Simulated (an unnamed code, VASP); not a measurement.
Two plane-wave programs on SiMo3

```
Si Mo
1.0
     4.89300    0.00000    0.00000
     0.00000    4.89300    0.00000
     0.00000    0.00000    4.89300
Si Mo
2 6
Direct
  0.00000 0.00000 0.00000
  0.50000 0.50000 0.50000
  0.25000 0.00000 0.50000
  0.50000 0.75000 0.00000
  0.75000 0.00000 0.50000
  0.50000 0.25000 0.00000
  0.00000 0.50000 0.75000
  0.00000 0.50000 0.25000
```

Alike in both runs: task electric field gradients; functional PBE; k mesh 9 × 9 × 9; occupations fermi-dirac, width 0.02 eV; no spin polarisation.

|  | VASP | unnamed code |
| --- | --- | --- |
| version | VASP 6.6.1 | unnamed code |
| potentials or method | VASP PAW PBE potentials, release 64 (Si, Mo_sv) | plane-wave PAW, scalar-relativistic |
| plane-wave cutoff (eV) | 520 | 420 |
| valence electrons in the cell | 92 | 92 |

```csv
,VASP,unnamed code,unnamed code less VASP
pressure (GPa),2.3,1.8,-0.48
size of Vzz on the site where it differs most (V/Å²),44.0,46.1,+2.09
```

With one functional, cell and mesh, what is left measures potentials, basis and numerics.

Cost of the runs:

|  | VASP | unnamed code |
| --- | --- | --- |
| wall time | not given | 8.6 s |
| run on | 1 core | 1 thread |
| processor | AMD EPYC 7R13 (Zen 3) | Intel Xeon 6975P-C (Granite Rapids) |
| launch command | `mpirun -np 1 vasp_std > vasp.out` | `dft run input.yaml --threads 1 --pin off --max-ram 3072MiB --backend cpu --events-out ev --progress --plain --runs-dir out` |

Each time is that of a single run on a shared host, so it is rough. A run may also have computed things that aren't shown. The unnamed code was a development build. These times show the scale of the cost.
